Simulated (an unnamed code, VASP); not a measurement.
# One calculation of In3Se, two programs

```
In Se
1.0
     4.43222    0.00000    0.00000
     0.00000    4.43222    0.00000
     0.00000    0.00000    4.52175
In Se
3 1
Direct
  0.00000 0.50000 0.50000
  0.50000 0.00000 0.50000
  0.50000 0.50000 0.00000
  0.00000 0.00000 0.00000
```

Alike in both runs: task single point; functional PBEsol; dispersion D3(BJ); k mesh 10 × 10 × 10; occupations gaussian, width 0.15 eV; no spin polarisation.

```csv
,VASP,unnamed code
version,VASP 6.6.1,unnamed code
potentials or method,"VASP PAW PBE potentials, release 64 (In_d, Se)","scalar-relativistic, plane waves, PAW"
plane-wave cutoff (eV),520,420
valence electrons in the cell,45,55
```

```tsv
	VASP	unnamed code	unnamed code less VASP
gap on the k mesh at the Fermi level (eV)	none	none	-
pressure (GPa)	5.1	5.1	-0.02
traceless stress, the component that is largest in VASP (GPa)	-0.10	-0.10	+0.005
```

VASP's potentials were made for PBE, not for PBEsol, and the unnamed code warns of the same on its side. A gap of «none» marks a metal or a gap that the smearing closes. VASP's potentials hold 45 valence electrons a cell and the unnamed code's 55, so a difference there can come from the potentials and not from the codes.

Time and hardware:

- unnamed code: 5.2 s of wall time on 2 threads of an Intel Xeon 6975P-C (Granite Rapids), started by `dft run input.yaml --threads 2 --pin off --max-ram 4096MiB --backend cpu --events-out ev --progress --plain --runs-dir out`.

Each run was timed once on a host shared with other jobs, which can slow it. A run may also have computed things that aren't shown. The unnamed code was a development build. These times show the scale of the cost.
